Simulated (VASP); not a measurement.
Input of a VASP 6.6.1 run:

Contents of INCAR:

```
SYSTEM = Cr
PREC = Accurate
ENCUT = 500
EDIFF = 1E-6
ISMEAR = -1
SIGMA = 0.06122561905347299
LREAL = .FALSE.
LASPH = .TRUE.
NELM = 120
ALGO = Normal
ISIF = 2
LWAVE = .FALSE.
LCHARG = .TRUE.
GGA = PE
LELF = .TRUE.
LVHAR = .TRUE.
NBANDS = 12
GGA_COMPAT = .FALSE.
```

The input KPOINTS:

```
regular mesh
0
G
  16 16 16
  0 0 0
```

POSCAR

```
Cr
1.0
    2.3392300289      0.0000000000      0.0000000000
    0.0000000000      2.3392300289      0.0000000000
    0.0000000000      0.0000000000      2.3392300289
Cr
1
Direct
    0.0000000000      0.0000000000      0.0000000000
```

Potentials or basis: VASP PAW PBE potentials, release 64 (Cr_pv).

Launch:

```sh
$ cat potpaw_PBE.64/Cr_pv/POTCAR > POTCAR
$ mpirun -np 1 vasp_std > vasp.out
```

(1) What does it give for the pressure?

(2) Estimate the band gap on the k mesh.

Answers

(1) 0.1 GPa.

(2) zero (band 6 reaches 10.71 eV, above the bottom of band 7 at 8.98 eV).

Caveat: the run has no spin polarisation.

Run time: the PBE single point behind this took 26 s (wall time) on one MPI rank of Intel Xeon 8259CL. The host was shared, so the time is rough.
